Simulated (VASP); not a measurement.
# BaAlSi in VASP: single point with LDA

Aim: the single point of BaAlSi with LDA.

Program: VASP 6.6.1. These are calculated values, not measurements. Logs are shortened: lines on timing, memory, paths and dates and some standing lists are left out, and cuts for length are marked.

## Step 1: The cell of the first run

The cell holds a slab with vacuum, 6 atoms: a = 4.137 Å, b = 4.137 Å, c = 23.789 Å, α = 90.00°, β = 90.00°, γ = 90.00°.

## Step 2: Single point, LDA

INCAR reads:

```
SYSTEM = BaAlSi
ALGO = Normal
DIPOL = 0.5 0.5 0.492
EDIFF = 1E-6
ENCUT = 400
GGA_COMPAT = .FALSE.
IDIPOL = 3
ISIF = 2
ISMEAR = 0
LASPH = .TRUE.
LCHARG = .FALSE.
LDIPOL = .TRUE.
LREAL = .FALSE.
LWAVE = .FALSE.
NBANDS = 26
NELM = 120
NELMDL = -8
PREC = Accurate
SIGMA = 0.1
```

KPOINTS reads:

```
k-points
0
G
  6 6 1
  0 0 0
```

POSCAR reads:

```
BaAlSi
1.0
    4.1367931800      0.0000000000      0.0000000000
    0.0000000000      4.1367931800      0.0000000000
    0.0000000000      0.0000000000     23.7893662117
Ba Si Al
2 2 2
Direct
    0.5000000000      0.5000000000      0.3573024991
    0.0000000000      0.0000000000      0.6097972929
    0.0000000000      0.0000000000      0.4380574965
    0.5000000000      0.5000000000      0.5582964498
    0.5000000000      0.0000000000      0.4957013556
    0.0000000000      0.5000000000      0.4957013556
```

Potentials or basis: VASP PAW LDA potentials, release 64 (Ba_sv, Si, Al).

Run with:

```console
> cat potpaw_LDA.64/Ba_sv/POTCAR potpaw_LDA.64/Si/POTCAR potpaw_LDA.64/Al/POTCAR > POTCAR
> mpirun -np 1 vasp_std > vasp.out
```

OUTCAR:

```text
SYSTEM = BaAlSi
   EDIFF = 1E-6
   ENCUT = 400
   ISIF = 2
   ISMEAR = 0
   LASPH = .TRUE.
   LREAL = .FALSE.
   NELM = 120
   NELMDL = -8
   PREC = Accurate

 ion  position               nearest neighbor table
   1  0.500  0.500  0.357-   3 3.50   3 3.50   3 3.50   3 3.50   5 3.89   6 3.89   6 3.89   5 3.89

   2  0.000  0.000  0.610-   4 3.17   4 3.17   4 3.17   4 3.17   6 3.41   6 3.41   5 3.41   5 3.41

   3  0.000  0.000  0.438-   5 2.48   6 2.48   6 2.48   5 2.48   1 3.50   1 3.50   1 3.50   1 3.50

   4  0.500  0.500  0.558-   5 2.55   6 2.55   5 2.55   6 2.55   2 3.17   2 3.17   2 3.17   2 3.17

   5  0.500  0.000  0.496-   3 2.48   3 2.48   4 2.55   4 2.55   6 2.93   6 2.93   6 2.93   6 2.93
                             2 3.41   2 3.41   1 3.89   1 3.89
   6  0.000  0.500  0.496-   3 2.48   3 2.48   4 2.55   4 2.55   5 2.93   5 2.93   5 2.93   5 2.93
                             2 3.41   2 3.41   1 3.89   1 3.89

  LATTYP: Found a simple tetragonal cell.
 ALAT       =     4.1367931800
 C/A-ratio  =     5.7506781646

  Lattice vectors:

 A1 = (   4.1367931800,   0.0000000000,   0.0000000000)
 A2 = (   0.0000000000,   4.1367931800,   0.0000000000)
 A3 = (   0.0000000000,   0.0000000000,  23.7893662117)

Analysis of symmetry for initial positions (statically):
=====================================================================
 Subroutine PRICEL returns:
 Original cell was already a primitive cell.

 Routine SETGRP: Setting up the symmetry group for a
 simple tetragonal supercell.

 Subroutine GETGRP returns: Found  8 space group operations
 (whereof  8 operations were pure point group operations)
 out of a pool of 16 trial point group operations.

The static configuration has the point symmetry C_4v.

Analysis of symmetry for dynamics (positions and initial velocities):
=====================================================================
 Subroutine PRICEL returns:
 Original cell was already a primitive cell.

 Routine SETGRP: Setting up the symmetry group for a
 simple tetragonal supercell.

 Subroutine GETGRP returns: Found  8 space group operations
 (whereof  8 operations were pure point group operations)
 out of a pool of 16 trial point group operations.

The dynamic configuration has the point symmetry C_4v.

 Subroutine INISYM returns: Found  8 space group operations
 (whereof  8 operations are pure point group operations),
 and found     1 'primitive' translations

----------------------------------------------------------------------------------------

                                     Primitive cell

[... 95 lines left out ...]
   NUPDOWN=      -1.0000    fix difference up-down
   EMIN   =  10.00;   EMAX   =-10.00  energy-range for DOS
   EFERMI =   0.00;   METHOD = LEGACY
   ISMEAR =     0;   SIGMA  =   0.10  broadening in eV -4-tet -1-fermi 0-gaus
   EFERMI_NEDOS =   21; number of points for ismear=-14 and -15
   IALGO  =     38    algorithm
   IMIX   =      4    mixing-type and parameters
     AMIX     =   0.40;   BMIX     =  1.00
     AMIX_MAG =   1.60;   BMIX_MAG =  1.00
  volume/ion in A,a.u.               =      67.85       457.88
  Fermi-wavevector in a.u.,A,eV,Ry     =   0.715590  1.352269  6.967124  0.512069
  Thomas-Fermi vector in A             =   1.803790
   LORBIT       =      0    0 simple, 1 ext, 2 COOP (PROOUT), +10 PAW based schemes
   GGA     = CA    functional components
   LHFCALC =     F    Hartree Fock is set to
   AEXX    =    0.0000 exact exchange contribution
   IVDW    =     0    specifies the selected vdW correction
   LEPSILON=     F    determine dielectric tensor
   LRPA    =     F    only Hartree local field effects (RPA)
 non-spin polarized calculation
 Gauss-broadening in eV      SIGMA  =   0.10
  energy-cutoff  :      400.00
  volume of cell :      407.11
 maximum number of plane-waves:      7453
 NGX is ok and might be reduce to    28
   NGX = 13   NGY = 13   NGZ = 77

 dipolmoment           0.000000      0.000000      0.001017 electrons x Angstroem

 number of electron      33.9999998 magnetization

 dipolmoment           0.000000      0.000000     -0.059990 electrons x Angstroem

 Free energy of the ion-electron system (eV)
  ---------------------------------------------------
  ext. energy  EPLUGINS =         0.00000000
  ---------------------------------------------------
  free energy    TOTEN  =       -25.83854749 eV

  energy without entropy =      -25.79085356  energy(sigma->0) =      -25.81470052

 E-fermi :   0.4556     XC(G=0):  -4.4702

 val. band max:        0.4554375730   @ k =   0.1667   0.1667   0.0000
 cond. band min:       0.4645555843   @ k =   0.3333   0.0000   0.0000
 fundamental gap:      0.0091180113
 Fermi energy:         0.4556242279

 k-point     1 :       0.0000    0.0000    0.0000
  band No.  band energies     occupation
      1     -28.6077      2.00000
      2     -28.0785      2.00000
      3     -13.9564      2.00000
      4     -13.7272      2.00000
      5     -13.5767      2.00000
      6     -13.5767      2.00000
[... 279 lines left out ...]
     25       3.2247      0.00000
     26       3.5124      0.00000

------------------------ aborting loop because EDIFF is reached ----------------------------------------

 vacuum level on the upper side and lower side of the slab       (xc-potential included)        -0.552         0.068

  FORCE on cell =-STRESS in cart. coord.  units (eV):
  Direction    XX          YY          ZZ          XY          YZ          ZX
  --------------------------------------------------------------------------------------
  -------------------------------------------------------------------------------------
  Total        1.6246742      1.6246742     -1.5702533      0.0000000     -0.0000000      0.0000000
  in kB        6.3939078      6.3939078     -6.1797345      0.0000000     -0.0000000      0.0000000
  external PRESSURE =       2.2026937 kB  Pullay stress =       0.0000000 kB

 VOLUME and BASIS-vectors are now :
 -----------------------------------------------------------------------------
  energy-cutoff  :      400.00
  volume of cell :      407.11
      direct lattice vectors                 reciprocal lattice vectors
     4.136793180  0.000000000  0.000000000     0.241733139  0.000000000  0.000000000
     0.000000000  4.136793180  0.000000000     0.000000000  0.241733139  0.000000000
     0.000000000  0.000000000 23.789366212     0.000000000  0.000000000  0.042035588

 POSITION                                       TOTAL-FORCE (eV/Angst)
 -----------------------------------------------------------------------------------
      2.06840      2.06840      8.50000         0.000000      0.000000      0.982351
      0.00000      0.00000     14.50669        -0.000000      0.000000      0.150453
      0.00000      0.00000     10.42111         0.000000      0.000000     -0.992320
      2.06840      2.06840     13.28152         0.000000     -0.000000     -0.059084
      2.06840      0.00000     11.79242         0.000000      0.000000     -0.040700
      0.00000      2.06840     11.79242         0.000000     -0.000000     -0.040700
 -----------------------------------------------------------------------------------
    total drift:                               -0.000000      0.000000      0.000576

  FREE ENERGIE OF THE ION-ELECTRON SYSTEM (eV)
  ---------------------------------------------------
  free  energy   TOTEN  =       -25.8385474855 eV

  energy  without entropy=      -25.7908535553  energy(sigma->0) =      -25.81470052

 vacuum level on the upper side and lower side of the slab         2.630         3.263
```

stdout:

```text
POSCAR found type information on POSCAR BaSiAl
 POSCAR found :  3 types and       6 ions
 scaLAPACK will be used
 LDA part: xc-table for (Slater(with rela. corr.)+CA(PZ))
 , standard interpolation
 POSCAR, INCAR and KPOINTS ok, starting setup
 FFT: planning ... GRIDC
 FFT: planning ... GRID_SOFT
 FFT: planning ... GRID
 WAVECAR not read
 entering main loop
```

Run time: 2.7 min. Hardware: 1 thread of Intel Xeon 8481C, shared host; peak memory 0.31 GiB.

What came out:

```
Free energy            : -25.8385 eV
Largest force          : 0.992 eV/Å
Band gap on the k mesh : zero (bands 17 and 18 overlap by 1.20 eV)
```

Forces on the atoms (eV/Å):
```
Ba   0.000  0.000  0.982
Ba   0.000  0.000  0.150
Si   0.000  0.000 -0.992
Si   0.000  0.000 -0.059
Al   0.000  0.000 -0.041
Al   0.000  0.000 -0.041
```

Caveat: spin-orbit coupling is left out, which moves the levels of the heavy elements.
